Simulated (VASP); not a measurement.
A run of VASP 6.6.1:

Contents of INCAR:

```
SYSTEM = NaI
PREC     = Accurate       ! precision mode
ENCUT    = 520            ! plane-wave cutoff, eV
EDIFF    = 1E-5           ! SCF threshold, eV
ISMEAR   = -1             ! smearing method
SIGMA    = 0.05           ! smearing width, eV
LREAL    = Auto         
LASPH    = .True.         ! aspherical terms in the spheres
NELM     = 60             ! most SCF steps
ALGO     = Normal         ! electronic algorithm
ISIF     = 2              ! what is computed and relaxed
LWAVE    = .False.        ! write WAVECAR
LCHARG   = .False.        ! write CHGCAR
GGA      = PE             ! functional
NBANDS   = 70             ! bands
IBRION   = 0              ! ionic algorithm
NSW      = 40             ! ionic steps
POTIM    = 2.0            ! step
TEBEG    = 1560.0       
TEEND    = 1560.0       
ISYM     = 0            
NELMIN   = 4            
RANDOM_SEED= 191640 0 0   
MDALGO   = 2            
SMASS    = 0
```

Contents of KPOINTS:

```
regular mesh
0
Gamma
  1 1 1
  0 0 0
```

POSCAR

```
NaI
1.0
    0.0000000000      6.5016870000      6.5016870000
    6.5016870000      0.0000000000      6.5016870000
    6.5016870000      6.5016870000      0.0000000000
Na I
8 8
Direct
   -0.1578520400      0.1212567000      0.0630338100
   -0.0345040000     -0.2101288000      0.5961987900
    0.0261513600      0.5479884800     -0.0360584300
   -0.0781869400      0.4153303300      0.5699497900
    0.5169706200     -0.0021907100      0.0572396300
    0.3559095600      0.0618006100      0.6460838600
    0.4601466100      0.4579556900     -0.1592193300
    0.5510317200      0.5341537700      0.3828784800
    0.2313886600      0.3318708100      0.2281322400
    0.2199186700      0.4248249600      0.6950585700
    0.1930087400      0.9498421300      0.0587162200
    0.2325427700      0.8241204500      0.6464961400
    0.7163427200      0.1501413700      0.3968569600
    0.8243891600      0.1114817300      0.7709977500
    0.7282715600      0.7664631300      0.3814813100
    0.6441092800      0.5916423500      0.9335702800
```

Potentials or basis: VASP PAW PBE potentials, release 64 (Na_pv, I).

The run is started by

```bash
$ cat potpaw_PBE.64/Na_pv/POTCAR potpaw_PBE.64/I/POTCAR > POTCAR
$ mpirun -np 1 vasp_gam > vasp.out
```

Hardware: 1 thread of Intel Xeon 8259CL (shared host).

Question: How long does it take, and how much memory?

Answer: Run time: 49 min on 1 thread of Intel Xeon 8259CL, with other jobs on the host, peak memory 0.81 GiB. Counts: scf iterations 194, k points 1, ion steps 40.
